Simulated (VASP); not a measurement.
HoO3: relaxation of cell and atoms with PBE

HoO3:

```xyz
4
Lattice="2.9477 0.0000 0.0000 0.0000 2.9477 0.0000 0.0000 0.0000 7.6662" Properties=species:S:1:pos:R:3 pbc="T T T"
Ho    0.0000    0.0000    0.0000
O     1.4738    1.4738    5.8632
O     0.0000    0.0000    3.8331
O     1.4738    1.4738    1.8030
```

The cell was generated, and may not be a known phase.

```json
{
 "Program": "VASP 6.6.1",
 "Task": "relaxation of cell and atoms",
 "Functional": "PBE",
 "Potentials or basis": "VASP PAW PBE potentials, release 64 (Ho_3, O), 4f in core",
 "Cutoff": "600 eV",
 "k mesh": "6 × 6 × 2",
 "Occupations": "gaussian, width 0.1 eV",
 "Spin": "no spin polarisation",
 "Dipole correction": "no",
 "Further INCAR settings": "ALGO = Normal; EDIFF = 1e-07; IBRION = 2; EDIFFG = -0.04; NSW = 90; ISIF = 3"
}
```

The relaxed volume is 12.55 Å³/atom and the relaxed cell is a = 3.380 Å, b = 3.380 Å, c = 4.393 Å, α = 90.00°, β = 90.00°, γ = 90.00°. The space group after relaxing (to 0.1 Å) is P4/mmm (No. 123) and the pressure after relaxing is 0.1 GPa. The largest force after relaxing is 0.014 eV/Å and the band gap on the k mesh is zero (an odd number of electrons rules out a gap without spin polarisation).

Forces in eV/Å, atoms in the order of the input:
```
Ho   0.000  0.000  0.000
O    0.000  0.000  0.014
O    0.000  0.000  0.000
O    0.000  0.000 -0.014
```

Stress tensor (GPa, compression positive):
```
0.13 0.00 0.00
0.00 0.13 0.00
0.00 0.00 0.03
```

Final structure:
```yaml
crystal:
  lattice:
    - [3.38004, 0.00000, 0.00000]
    - [0.00000, 3.38004, 0.00000]
    - [0.00000, 0.00000, 4.39349]
  atoms:
    - { symbol: Ho, position: [0.00000, 0.00000, 0.00000] }
    - { symbol: O, position: [0.50000, 0.50000, 0.82933] }
    - { symbol: O, position: [0.00000, 0.00000, 0.50000] }
    - { symbol: O, position: [0.50000, 0.50000, 0.17067] }
```

Levels at points of the mesh, in eV from the Fermi level:
| k point | band 12 | band 13 | band 14 | band 15 | band 16 | band 17 |
| --- | --- | --- | --- | --- | --- | --- |
| (0.00, 0.00, 0.00) | -0.39 | -0.06 | -0.06 | 0.89 | 3.60 | 4.40 |
| (0.50, 0.00, 0.00) | -0.64 | -0.07 | 0.00 | 4.34 | 4.63 | 4.70 |
| (0.50, 0.50, 0.00) | -0.68 | -0.68 | -0.23 | 4.39 | 5.68 | 6.70 |
| (0.00, 0.00, 0.50) | -2.25 | 0.33 | 0.33 | 0.99 | 2.98 | 3.74 |
| (0.50, 0.00, 0.50) | -1.61 | -1.25 | -0.54 | 3.36 | 4.76 | 6.34 |
| (0.50, 0.50, 0.50) | -2.77 | 0.27 | 0.27 | 3.19 | 5.71 | 7.73 |

It took 5 min on 1 thread of Intel(R) Xeon(R) Platinum 8488C (Sapphire Rapids), with other jobs on the host, peak memory 0.23 GiB.

Caveat: the k points lie up to 0.72 Å⁻¹ apart in the final cell, too coarse for converged energies and pressures of a metal; the volume moved by over 15 % at a fixed basis, so the end points are rough; spin-orbit coupling is left out, which moves the levels of the heavy elements; the 4f electrons are frozen in the core, so they carry no moment and show no levels; an odd number of electrons without spin polarisation forces a metal; a magnetic or distorted state may lie lower; the run has no spin polarisation. Spin polarisation is off, so any magnetic state and its effect on volume and gap are missing.
